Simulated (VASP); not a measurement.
# CeSiPt3 (P4mm) in VASP: single point with PBE

Aim: the single point of CeSiPt3 with PBE.

All numbers are computed with VASP 6.6.1; they aren't measurements. Logs are shortened: lines on timing, memory, paths and dates and some standing lists are left out, and cuts for length are marked.

## (1) The cell of the first run

Symmetry: P4mm, No. 99, tetragonal system. Conventional cell: a = 4.070 Å, b = 4.070 Å, c = 5.547 Å, α = 90.00°, β = 90.00°, γ = 90.00°. Ce (site symmetry 4mm) has 12 Pt at 2.98 to 3.47 Å and 4 Si at 3.26 Å within 3.9 Å. Si (site symmetry 4mm) has 5 Pt at 2.32 to 2.40 Å within 3.1 Å. Pt (site symmetry 2mm) has 2 Si at 2.40 Å and 6 Pt at 2.82 to 2.88 Å within 3.2 Å. Within 3.1 Å of Pt (site symmetry 4mm) lie 1 Si at 2.32 Å and 4 Pt at 2.82 Å and 4 Ce at 2.98 Å.

## (2) Single point, PBE

Contents of INCAR:

```
SYSTEM = CeSiPt3
ALGO     = Normal         ! electronic algorithm
EDIFF    = 1E-6           ! SCF threshold, eV
ENCUT    = 500            ! plane-wave cutoff, eV
GGA      = PE             ! functional
GGA_COMPAT= .False.      
ISIF     = 2              ! what is computed and relaxed
ISMEAR   = 0              ! smearing method
LASPH    = .True.         ! aspherical terms in the spheres
LCHARG   = .True.         ! write CHGCAR
LELF     = .True.         ! ELF
LMAXMIX  = 6              ! l up to which the mixer works
LREAL    = .False.        ! projectors in reciprocal space
LVHAR    = .True.       
LWAVE    = .False.        ! write WAVECAR
NBANDS   = 31             ! bands
NELM     = 200            ! most SCF steps
PREC     = Accurate       ! precision mode
SIGMA    = 0.05           ! smearing width, eV
```

Contents of KPOINTS:

```
k-points
0
Gamma
  10 10 8
  0 0 0
```

Contents of POSCAR:

```
CeSiPt3
1.0
    4.0702694407      0.0000000000      0.0000000000
    0.0000000000      4.0702694407      0.0000000000
    0.0000000000      0.0000000000      5.5472122602
Ce Si Pt
1 1 3
Direct
    0.5000000000      0.5000000000      0.7297707535
    0.0000000000      0.0000000000      0.0066387675
    0.5000000000      0.0000000000      0.2373425241
    0.0000000000      0.5000000000      0.2373425241
    0.0000000000      0.0000000000      0.5893054207
```

Potentials or basis: VASP PAW PBE potentials, release 64 (Ce, Si, Pt).

Launch:

```sh
$ cat potpaw_PBE.64/Ce/POTCAR potpaw_PBE.64/Si/POTCAR potpaw_PBE.64/Pt/POTCAR > POTCAR
$ mpirun -np 1 vasp_std > vasp.out
```

OUTCAR:

```text
SYSTEM = CeSiPt3
   EDIFF = 1E-6
   ENCUT = 500
   GGA = PE
   ISIF = 2
   ISMEAR = 0
   LASPH = .True.
   LREAL = .False.
   NELM = 200
   PREC = Accurate

 ion  position               nearest neighbor table
   1  0.500  0.500  0.730-   5 2.98   5 2.98   5 2.98   5 2.98
   2  0.000  0.000  0.007-   5 2.32   4 2.40   3 2.40   4 2.40   3 2.40   5 3.23
   3  0.500  0.000  0.237-   2 2.40   2 2.40   5 2.82   5 2.82   4 2.88   4 2.88   4 2.88   4 2.88

   4  0.000  0.500  0.237-   2 2.40   2 2.40   5 2.82   5 2.82   3 2.88   3 2.88   3 2.88   3 2.88

   5  0.000  0.000  0.589-   2 2.32   3 2.82   4 2.82   4 2.82   3 2.82   1 2.98   1 2.98   1 2.98
                             1 2.98   2 3.23

  LATTYP: Found a simple tetragonal cell.
 ALAT       =     4.0702694407
 C/A-ratio  =     1.3628611916

  Lattice vectors:

 A1 = (   4.0702694407,   0.0000000000,   0.0000000000)
 A2 = (   0.0000000000,   4.0702694407,   0.0000000000)
 A3 = (   0.0000000000,   0.0000000000,   5.5472122602)

Analysis of symmetry for initial positions (statically):
=====================================================================
 Subroutine PRICEL returns:
 Original cell was already a primitive cell.

 Routine SETGRP: Setting up the symmetry group for a
 simple tetragonal supercell.

 Subroutine GETGRP returns: Found  8 space group operations
 (whereof  8 operations were pure point group operations)
 out of a pool of 16 trial point group operations.

The static configuration has the point symmetry C_4v.

Analysis of symmetry for dynamics (positions and initial velocities):
=====================================================================
 Subroutine PRICEL returns:
 Original cell was already a primitive cell.

 Routine SETGRP: Setting up the symmetry group for a
 simple tetragonal supercell.

 Subroutine GETGRP returns: Found  8 space group operations
 (whereof  8 operations were pure point group operations)
 out of a pool of 16 trial point group operations.

The dynamic configuration has the point symmetry C_4v.

 Subroutine INISYM returns: Found  8 space group operations
 (whereof  8 operations are pure point group operations),
 and found     1 'primitive' translations

----------------------------------------------------------------------------------------
[... 98 lines left out ...]
   NELM   =    200;   NELMIN=  2; NELMDL= -5     # of ELM steps
   EDIFF  = 0.1E-05   stopping-criterion for ELM
   LREAL  =      F    real-space projection
   EDIFFG = 0.1E-04   stopping-criterion for IOM
   NSW    =      0    number of steps for IOM
   IBRION =     -1    ionic relax: 0-MD 1-quasi-New 2-CG
   NFREE  =      0    steps in history (QN), initial steepest desc. (CG)
   ISIF   =      2    stress and relaxation
   ISYM   =      2    0-nonsym 1-usesym 2-fastsym
   POTIM  = 0.5000    time-step for ionic-motion
   TEBEG  =    0.0;   TEEND  =   0.0 temperature during run
   PSTRESS=    0.0 pullay stress
   NELECT =      46.0000    total number of electrons
   NUPDOWN=      -1.0000    fix difference up-down
   EMIN   =  10.00;   EMAX   =-10.00  energy-range for DOS
   EFERMI =   0.00;   METHOD = LEGACY
   ISMEAR =     0;   SIGMA  =   0.05  broadening in eV -4-tet -1-fermi 0-gaus
   EFERMI_NEDOS =   21; number of points for ismear=-14 and -15
   IALGO  =     38    algorithm
   IMIX   =      4    mixing-type and parameters
     AMIX     =   0.40;   BMIX     =  1.00
     AMIX_MAG =   1.60;   BMIX_MAG =  1.00
  volume/ion in A,a.u.               =      18.38       124.04
  Fermi-wavevector in a.u.,A,eV,Ry     =   1.299832  2.456325 22.987887  1.689562
  Thomas-Fermi vector in A             =   2.431070
   LORBIT       =      0    0 simple, 1 ext, 2 COOP (PROOUT), +10 PAW based schemes
   GGA     = PE    functional components
   LHFCALC =     F    Hartree Fock is set to
   AEXX    =    0.0000 exact exchange contribution
   IVDW    =     0    specifies the selected vdW correction
   LEPSILON=     F    determine dielectric tensor
   LRPA    =     F    only Hartree local field effects (RPA)
 non-spin polarized calculation
 Gauss-broadening in eV      SIGMA  =   0.05
  energy-cutoff  :      500.00
  volume of cell :       91.90
 maximum number of plane-waves:      2373
 NGX is ok and might be reduce to    30

 number of electron      45.9999993 magnetization

 Free energy of the ion-electron system (eV)
  ---------------------------------------------------
  ext. energy  EPLUGINS =         0.00000000
  ---------------------------------------------------
  free energy    TOTEN  =       -34.93121205 eV

  energy without entropy =      -34.92624313  energy(sigma->0) =      -34.92872759

 E-fermi :   9.6684     XC(G=0): -11.9904

 val. band max:        9.6576778655   @ k =   0.3000   0.3000   0.2500
 cond. band min:       9.6776772508   @ k =   0.2000   0.1000   0.2500
 fundamental gap:      0.0199993853
 Fermi energy:         9.6683754395

 k-point     1 :       0.0000    0.0000    0.0000
  band No.  band energies     occupation
      1     -24.9869      2.00000
      2      -7.7893      2.00000
      3      -7.6732      2.00000
      4      -7.6732      2.00000
      5      -1.2686      2.00000
      6       3.3778      2.00000
[... 805 lines left out ...]
     30      10.2594      0.00000
     31      11.0325      0.00000

 [... further k-points ...]

------------------------ aborting loop because EDIFF is reached ----------------------------------------

  FORCE on cell =-STRESS in cart. coord.  units (eV):
  Direction    XX          YY          ZZ          XY          YZ          ZX
  --------------------------------------------------------------------------------------
  -------------------------------------------------------------------------------------
  Total       -0.1349499     -0.1349499     -0.1549272      0.0000000      0.0000000      0.0000000
  in kB       -2.3526756     -2.3526756     -2.7009535      0.0000000      0.0000000      0.0000000
  external PRESSURE =      -2.4687682 kB  Pullay stress =       0.0000000 kB

 VOLUME and BASIS-vectors are now :
 -----------------------------------------------------------------------------
  energy-cutoff  :      500.00
  volume of cell :       91.90
      direct lattice vectors                 reciprocal lattice vectors
     4.070269441  0.000000000  0.000000000     0.245683981  0.000000000  0.000000000
     0.000000000  4.070269441  0.000000000     0.000000000  0.245683981  0.000000000
     0.000000000  0.000000000  5.547212260     0.000000000  0.000000000  0.180270729

 POSITION                                       TOTAL-FORCE (eV/Angst)
 -----------------------------------------------------------------------------------
      2.03513      2.03513      4.04819        -0.000000     -0.000000     -0.004916
      0.00000      0.00000      0.03683        -0.000000      0.000000     -0.007533
      2.03513      0.00000      1.31659         0.000000      0.000000      0.012461
      0.00000      2.03513      1.31659        -0.000000      0.000000      0.012461
      0.00000      0.00000      3.26900         0.000000      0.000000     -0.012472
 -----------------------------------------------------------------------------------
    total drift:                                0.000000     -0.000000      0.000117

  FREE ENERGIE OF THE ION-ELECTRON SYSTEM (eV)
  ---------------------------------------------------
  free  energy   TOTEN  =       -34.9312120544 eV

  energy  without entropy=      -34.9262431275  energy(sigma->0) =      -34.92872759
```

OSZICAR:

```text
N       E                     dE             d eps       ncg     rms          rms(c)
DAV:   1     0.347924826533E+03    0.34792E+03   -0.19890E+04  6518   0.164E+03
DAV:   2     0.110642504588E+02   -0.33686E+03   -0.30958E+03  7730   0.349E+02
DAV:   3    -0.355461997318E+02   -0.46610E+02   -0.40960E+02  8838   0.112E+02
[... 11 lines left out ...]
DAV:  15    -0.349313502668E+02   -0.12496E-03   -0.51208E-04  9992   0.173E-01    0.137E-01
DAV:  16    -0.349312470125E+02    0.10325E-03   -0.52214E-04  9996   0.194E-01    0.654E-02
DAV:  17    -0.349312147671E+02    0.32245E-04   -0.33632E-05  9227   0.493E-02    0.189E-02
DAV:  18    -0.349312125127E+02    0.22543E-05   -0.32953E-06  7632   0.117E-02    0.788E-03
DAV:  19    -0.349312120544E+02    0.45832E-06   -0.10235E-06  4752   0.759E-03
   1 F= -.34931212E+02 E0= -.34928728E+02  d E =-.496893E-02
```

It took 7.4 min on 1 thread of Intel Xeon (Emerald Rapids), shared host; peak memory 0.41 GiB.

What came out:

```yaml
Free_energy: -34.9312 eV
Pressure: -0.2 GPa
Largest_force: 0.012 eV/Å
Band_gap_on_the_k_mesh: zero (bands 23 and 24 overlap by 0.52 eV)
```

Forces on the atoms (eV/Å):
```
Ce   0.000  0.000 -0.005
Si   0.000  0.000 -0.008
Pt   0.000  0.000  0.012
Pt   0.000  0.000  0.012
Pt   0.000  0.000 -0.012
```

Caveat: spin-orbit coupling is left out, which moves the levels of the heavy elements; semilocal functionals describe open f shells poorly, which spoils levels, moments and volumes. Spin polarisation is off, so any magnetic state and its effect on volume and gap are missing.
